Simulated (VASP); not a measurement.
# AlGaN2 (P3m1) in VASP: further runs

Runs on AlGaN2. Level: LDA. Tasks: single point.

Everything below comes from runs of VASP 6.6.1. Logs are shortened: lines on timing, memory, paths and dates and some standing lists are left out, and cuts for length are marked.

### 1 The cell of the first run

Symmetry: P3m1, No. 156, trigonal system. Conventional cell: a = 3.145 Å, b = 3.145 Å, c = 5.173 Å, α = 90.00°, β = 90.00°, γ = 120.00°. Al (site symmetry 3m) has 4 N at 1.91 to 1.92 Å within 2.5 Å. Ga (site symmetry 3m) has 4 N at 1.94 to 1.99 Å within 2.6 Å. N (site symmetry 3m) has 3 Al at 1.91 Å and 1 Ga at 1.99 Å within 2.5 Å. Within 2.5 Å of N (site symmetry 3m) lie 1 Al at 1.92 Å and 3 Ga at 1.94 Å.

### 2 Single point, LDA (strain +0.0150 x Voigt [0, 0, 1, 0, 0, 0])

Input file INCAR:

```
ALGO = Normal
EDIFF = 1E-6
ENCUT = 600
GGA = CA
GGA_COMPAT = F
ISIF = 2
ISMEAR = 0
LASPH = T
LCHARG = F
LREAL = F
LWAVE = F
NBANDS = 21
NELM = 120
PREC = Accurate
SIGMA = 0.05
```

Input file KPOINTS:

```
k-points
0
Gamma
  9 9 6
```

Input file POSCAR:

```
AlGaN2
1.0
    3.1452826441      0.0000000000      0.0000000000
   -1.5726413220      2.7238946719      0.0000000000
    0.0000000000      0.0000000000      5.1733471359
Al Ga N
1 1 2
Direct
    0.0000000000      0.0000000000      0.9992637700
    0.6666666667      0.3333333333      0.4971742100
    0.6666666667      0.3333333333      0.1118036400
    0.0000000000      0.0000000000      0.6281583900
```

Potentials or basis: VASP PAW LDA potentials, release 64 (Al, Ga_d, N).

Launch:

```bash
$ cat potpaw_LDA.64/Al/POTCAR potpaw_LDA.64/Ga_d/POTCAR potpaw_LDA.64/N/POTCAR > POTCAR
$ mpirun -np 1 vasp_std > vasp.out
```

OUTCAR:

```text
EDIFF = 1E-6
   ENCUT = 600
   GGA = CA
   ISIF = 2
   ISMEAR = 0
   LASPH = T
   LREAL = F
   NELM = 120
   PREC = Accurate

 ion  position               nearest neighbor table
   1  0.000  0.000  0.999-   3 1.91   3 1.91   3 1.91   4 1.92
   2  0.667  0.333  0.497-   4 1.94   4 1.94   4 1.94   3 1.99
   3  0.667  0.333  0.112-   1 1.91   1 1.91   1 1.91   2 1.99
   4  0.000  0.000  0.628-   1 1.92   2 1.94   2 1.94   2 1.94

  LATTYP: Found a hexagonal cell.
 ALAT       =     3.1452826441
 C/A-ratio  =     1.6447956261

  Lattice vectors:

 A1 = (   3.1452826441,   0.0000000000,   0.0000000000)
 A2 = (  -1.5726413220,   2.7238946719,   0.0000000000)
 A3 = (   0.0000000000,   0.0000000000,   5.1733471359)

Analysis of symmetry for initial positions (statically):
=====================================================================
 Subroutine PRICEL returns:
 Original cell was already a primitive cell.

 Routine SETGRP: Setting up the symmetry group for a
 hexagonal supercell.

 Subroutine GETGRP returns: Found  6 space group operations
 (whereof  6 operations were pure point group operations)
 out of a pool of 24 trial point group operations.

The static configuration has the point symmetry C_3v.

Analysis of symmetry for dynamics (positions and initial velocities):
=====================================================================
 Subroutine PRICEL returns:
 Original cell was already a primitive cell.

 Routine SETGRP: Setting up the symmetry group for a
 hexagonal supercell.

 Subroutine GETGRP returns: Found  6 space group operations
 (whereof  6 operations were pure point group operations)
 out of a pool of 24 trial point group operations.

The dynamic configuration has the point symmetry C_3v.

 Subroutine INISYM returns: Found  6 space group operations
 (whereof  6 operations are pure point group operations),
 and found     1 'primitive' translations

----------------------------------------------------------------------------------------

                                     Primitive cell

  volume of cell :      44.3222

  direct lattice vectors                    reciprocal lattice vectors
     3.145282644  0.000000000  0.000000000     0.317936451  0.183560695  0.000000000
    -1.572641322  2.723894672  0.000000000     0.000000000  0.367121391  0.000000000
     0.000000000  0.000000000  5.173347136     0.000000000  0.000000000  0.193298453

  length of vectors
     3.145282644  3.145282644  5.173347136     0.367121391  0.367121391  0.193298453

  position of ions in fractional coordinates (direct lattice)
     0.000000000  0.000000000  0.999263770
     0.666666667  0.333333333  0.497174210
     0.666666667  0.333333333  0.111803640
     0.000000000  0.000000000  0.628158390

  ion indices of the primitive-cell ions
   primitive index   ion index
                 1           1
                 2           2
                 3           3
                 4           4

----------------------------------------------------------------------------------------

 KPOINTS: k-points

Automatic generation of k-mesh.
 Grid dimensions read from file:
 generate k-points for:    9    9    6

 Generating k-lattice:

  Cartesian coordinates                     Fractional coordinates (reciprocal lattice)
     0.035326272  0.020395633  0.000000000     0.111111111  0.000000000  0.000000000
     0.000000000  0.040791266  0.000000000     0.000000000  0.111111111  0.000000000
     0.000000000  0.000000000  0.032216409     0.000000000  0.000000000  0.166666667

  Length of vectors
     0.040791266  0.040791266  0.032216409

  Shift w.r.t. Gamma in fractional coordinates (k-lattice)
     0.000000000  0.000000000  0.000000000

 Subroutine IBZKPT returns following result:
 ===========================================

 Found     62 irreducible k-points:

 Following reciprocal coordinates:
            Coordinates               Weight
  0.000000  0.000000  0.000000      1.000000
  0.111111  0.000000  0.000000      6.000000
  0.222222  0.000000  0.000000      6.000000
  0.333333  0.000000  0.000000      6.000000
  0.444444  0.000000  0.000000      6.000000
  0.111111  0.111111  0.000000      6.000000
[... 16 lines left out ...]
  0.222222  0.111111  0.166667     12.000000
 -0.111111  0.333333  0.166667     12.000000
 [... further k-points ...]
   k-points           NKPTS =     62   k-points in BZ     NKDIM =     62   number of bands    NBANDS=     21
   number of dos      NEDOS =    301   number of ions     NIONS =      4
   total plane-waves  NPLWV =  32928
   dimension x,y,z NGX =    28 NGY =   28 NGZ =   42
   dimension x,y,z NGXF=    56 NGYF=   56 NGZF=   84
   ions per type =               1   1   2
   NGX,Y,Z   is equivalent  to a cutoff of  14.80, 14.80, 13.50 a.u.
   NGXF,Y,Z  is equivalent  to a cutoff of  29.60, 29.60, 26.99 a.u.
 SYSTEM =  unknown system
   PREC   = accura    normal or accurate (medium, high low for compatibility)
   ISTART =      0    job   : 0-new  1-cont  2-samecut
   ICHARG =      2    charge: 1-file 2-atom 10-const
   ISPIN  =      1    spin polarized calculation?
   LNONCOLLINEAR =      F non collinear calculations
   LSORBIT =      F    spin-orbit coupling
   LASPH  =      T    aspherical Exc in radial PAW
   ENCUT  =  600.0 eV  44.10 Ry    6.64 a.u.   6.28  6.28 10.33*2*pi/ulx,y,z
   NELM   =    120;   NELMIN=  2; NELMDL= -5     # of ELM steps
   EDIFF  = 0.1E-05   stopping-criterion for ELM
   LREAL  =      F    real-space projection
   EDIFFG = 0.1E-04   stopping-criterion for IOM
   NSW    =      0    number of steps for IOM
   IBRION =     -1    ionic relax: 0-MD 1-quasi-New 2-CG
   NFREE  =      0    steps in history (QN), initial steepest desc. (CG)
   ISIF   =      2    stress and relaxation
   ISYM   =      2    0-nonsym 1-usesym 2-fastsym
   POTIM  = 0.5000    time-step for ionic-motion
   TEBEG  =    0.0;   TEEND  =   0.0 temperature during run
   PSTRESS=    0.0 pullay stress
   NELECT =      26.0000    total number of electrons
   NUPDOWN=      -1.0000    fix difference up-down
   EMIN   =  10.00;   EMAX   =-10.00  energy-range for DOS
   EFERMI =   0.00;   METHOD = LEGACY
   ISMEAR =     0;   SIGMA  =   0.05  broadening in eV -4-tet -1-fermi 0-gaus
   EFERMI_NEDOS =   21; number of points for ismear=-14 and -15
   IALGO  =     38    algorithm
   IMIX   =      4    mixing-type and parameters
     AMIX     =   0.40;   BMIX     =  1.00
     AMIX_MAG =   1.60;   BMIX_MAG =  1.00
  volume/ion in A,a.u.               =      11.08        74.78
  Fermi-wavevector in a.u.,A,eV,Ry     =   1.370436  2.589748 25.553030  1.878095
  Thomas-Fermi vector in A             =   2.496222
   LORBIT       =      0    0 simple, 1 ext, 2 COOP (PROOUT), +10 PAW based schemes
   GGA     = CA    functional components
   LHFCALC =     F    Hartree Fock is set to
   AEXX    =    0.0000 exact exchange contribution
   IVDW    =     0    specifies the selected vdW correction
   LEPSILON=     F    determine dielectric tensor
   LRPA    =     F    only Hartree local field effects (RPA)
 non-spin polarized calculation
 Gauss-broadening in eV      SIGMA  =   0.05
  energy-cutoff  :      600.00
  volume of cell :       44.32
 maximum number of plane-waves:      1509
 NGX is ok and might be reduce to    28
   NGX = 13   NGY = 13   NGZ = 21

 number of electron      25.9999997 magnetization

 Free energy of the ion-electron system (eV)
  ---------------------------------------------------
  ext. energy  EPLUGINS =         0.00000000
  ---------------------------------------------------
  free energy    TOTEN  =       -30.30379122 eV

  energy without entropy =      -30.30379122  energy(sigma->0) =      -30.30379122

 E-fermi :   5.6490     XC(G=0): -11.6392

 val. band max:        5.3874056618   @ k =   0.0000   0.0000   0.0000
 cond. band min:       8.1346016402   @ k =   0.0000   0.0000   0.0000
 fundamental gap:      2.7471959784
 Fermi energy:         5.6489756615

 k-point     1 :       0.0000    0.0000    0.0000
  band No.  band energies     occupation
      1     -10.0558      2.00000
      2      -8.8869      2.00000
      3      -7.9030      2.00000
      4      -7.9030      2.00000
      5      -7.6370      2.00000
      6      -7.6370      2.00000
[... 13 lines left out ...]
     20      17.4064      0.00000
     21      17.4064      0.00000

 k-point     2 :       0.1111    0.0000    0.0000
  band No.  band energies     occupation
      1      -9.9221      2.00000
      2      -8.8458      2.00000
      3      -7.8797      2.00000
      4      -7.8788      2.00000
      5      -7.6548      2.00000
      6      -7.6377      2.00000
[... 13 lines left out ...]
     20      17.1331      0.00000
     21      17.5901      0.00000

 k-point     3 :       0.2222    0.0000    0.0000
  band No.  band energies     occupation
      1      -9.5888      2.00000
      2      -8.7358      2.00000
      3      -7.8249      2.00000
      4      -7.7871      2.00000
      5      -7.6697      2.00000
      6      -7.6342      2.00000
[... 13 lines left out ...]
     20      16.8418      0.00000
     21      18.0196      0.00000
[... 457 lines left out ...]
 k-point    23 :       0.2222    0.1111    0.1667
  band No.  band energies     occupation
      1      -9.3312      2.00000
      2      -8.6029      2.00000
      3      -7.8098      2.00000
      4      -7.7464      2.00000
      5      -7.6534      2.00000
      6      -7.5216      2.00000
[... 13 lines left out ...]
     20      16.7660      0.00000
     21      18.3810      0.00000

 k-point    24 :      -0.1111    0.3333    0.1667
  band No.  band energies     occupation
      1      -9.3365      2.00000
      2      -8.5976      2.00000
      3      -7.8075      2.00000
      4      -7.7343      2.00000
      5      -7.6580      2.00000
      6      -7.5213      2.00000
[... 13 lines left out ...]
     20      16.8259      0.00000
     21      18.4316      0.00000

 [... further k-points ...]

------------------------ aborting loop because EDIFF is reached ----------------------------------------

  FORCE on cell =-STRESS in cart. coord.  units (eV):
  Direction    XX          YY          ZZ          XY          YZ          ZX
  --------------------------------------------------------------------------------------
  -------------------------------------------------------------------------------------
  Total       -1.4170924     -1.4170924     -2.8740368     -0.0000000      0.0000000      0.0000000
  in kB      -51.2256117    -51.2256117   -103.8918048     -0.0000000      0.0000000      0.0000000
  external PRESSURE =     -68.7810094 kB  Pullay stress =       0.0000000 kB

 VOLUME and BASIS-vectors are now :
 -----------------------------------------------------------------------------
  energy-cutoff  :      600.00
  volume of cell :       44.32
      direct lattice vectors                 reciprocal lattice vectors
     3.145282644  0.000000000  0.000000000     0.317936451  0.183560695  0.000000000
    -1.572641322  2.723894672  0.000000000     0.000000000  0.367121391  0.000000000
     0.000000000  0.000000000  5.173347136     0.000000000  0.000000000  0.193298453

 POSITION                                       TOTAL-FORCE (eV/Angst)
 -----------------------------------------------------------------------------------
      0.00000      0.00000      5.16954        -0.000000      0.000000     -0.123058
      1.57264      0.90796      2.57205        -0.000000     -0.000000     -0.101237
      1.57264      0.90796      0.57840         0.000000      0.000000      0.228829
      0.00000      0.00000      3.24968         0.000000      0.000000     -0.004534
 -----------------------------------------------------------------------------------
    total drift:                               -0.000000      0.000000     -0.000579

  FREE ENERGIE OF THE ION-ELECTRON SYSTEM (eV)
  ---------------------------------------------------
  free  energy   TOTEN  =       -30.3037912153 eV

  energy  without entropy=      -30.3037912153  energy(sigma->0) =      -30.30379122
```

Run time: 58 s. Hardware: 1 thread of Intel Xeon 8481C, shared host; peak memory 0.2 GiB.

Results:

| Property | Result |
| --- | --- |
| Free energy | -30.3038 eV |
| Pressure | -6.9 GPa |
| Largest force | 0.229 eV/Å |
| Band gap on the k mesh | 2.75 eV |

Forces on the atoms (eV/Å):
```
Al   0.000  0.000 -0.123
Ga   0.000  0.000 -0.101
N    0.000  0.000  0.229
N    0.000  0.000 -0.005
```

Levels at points of the mesh, in eV from the valence-band top:
| k point | band 10 | band 11 | band 12 | band 13 | band 14 | band 15 | band 16 | band 17 |
| --- | --- | --- | --- | --- | --- | --- | --- | --- |
| (0.00, 0.00, 0.00) | -1.05 | -0.18 | 0.00 | 0.00 | 2.75 | 5.47 | 9.35 | 10.38 |
| (0.00, 0.00, 0.50) | -0.87 | -0.87 | -0.19 | -0.19 | 4.77 | 5.55 | 8.61 | 9.32 |

Caveat: the cell differs from its parent crystal (strain +0.0150 x Voigt [0, 0, 1, 0, 0, 0]); the stress differs along the axes, from -10 to -5 GPa.

### 3 Single point, LDA (strain +0.0525 x Voigt [0, 0, 1, 0, 0, 0])

Input file INCAR:

```
PREC = Accurate ; ENCUT = 600
EDIFF = 1E-6 ; ISMEAR = 0
SIGMA = 0.05 ; LREAL = F
LASPH = T ; NELM = 120
ALGO = Normal ; ISIF = 2
LWAVE = F ; LCHARG = F
GGA = CA ; NBANDS = 21
GGA_COMPAT = F
```

Input file KPOINTS:

```
Automatic mesh
0
Gamma
  9 9 6
```

POSCAR: that of step 2 with these lines changed.

```diff
@@ -4,3 +4,3 @@
    -1.5726413220      2.7238946719      0.0000000000
-    0.0000000000      0.0000000000      5.1733471359
+    0.0000000000      0.0000000000      5.3644806508
 Al Ga N
```

Potentials or basis: VASP PAW LDA potentials, release 64 (Al, Ga_d, N).

Launch:

```bash
$ cat potpaw_LDA.64/Al/POTCAR potpaw_LDA.64/Ga_d/POTCAR potpaw_LDA.64/N/POTCAR > POTCAR
$ mpirun -np 1 vasp_std > vasp.out
```

It took 1.7 min on 1 thread of Intel Xeon 8481C, shared host; peak memory 0.21 GiB.

It converged, with:

| Item | Value |
| --- | --- |
| Free energy | -30.1313 eV |
| Pressure | -12.2 GPa |
| Largest force | 0.324 eV/Å |
| Band gap on the k mesh | 2.33 eV |

Forces on the atoms (eV/Å):
```
Al   0.000  0.000 -0.296
Ga   0.000  0.000 -0.203
N    0.000  0.000  0.324
N    0.000  0.000  0.175
```

Stress tensor (GPa, compression positive):
```
 -6.79   0.00   0.00
  0.00  -6.79   0.00
  0.00   0.00 -22.95
```

Levels at points of the mesh, in eV from the valence-band top:
```
           k point  band 9  band 10  band 11  band 12  band 13  band 14  band 15  band 16  band 17  band 18
(0.00, 0.00, 0.00)   -0.95    -0.95    -0.34     0.00     0.00     2.33     5.46     8.83    10.40    10.40
(0.00, 0.00, 0.50)   -3.37    -0.81    -0.81    -0.15    -0.15     4.51     5.35     8.19     8.89    10.48
```

Caveat: the cell differs from its parent crystal (strain +0.0525 x Voigt [0, 0, 1, 0, 0, 0]); the stress differs along the axes, from -23 to -7 GPa.

(Continued in part 2 of 3.)
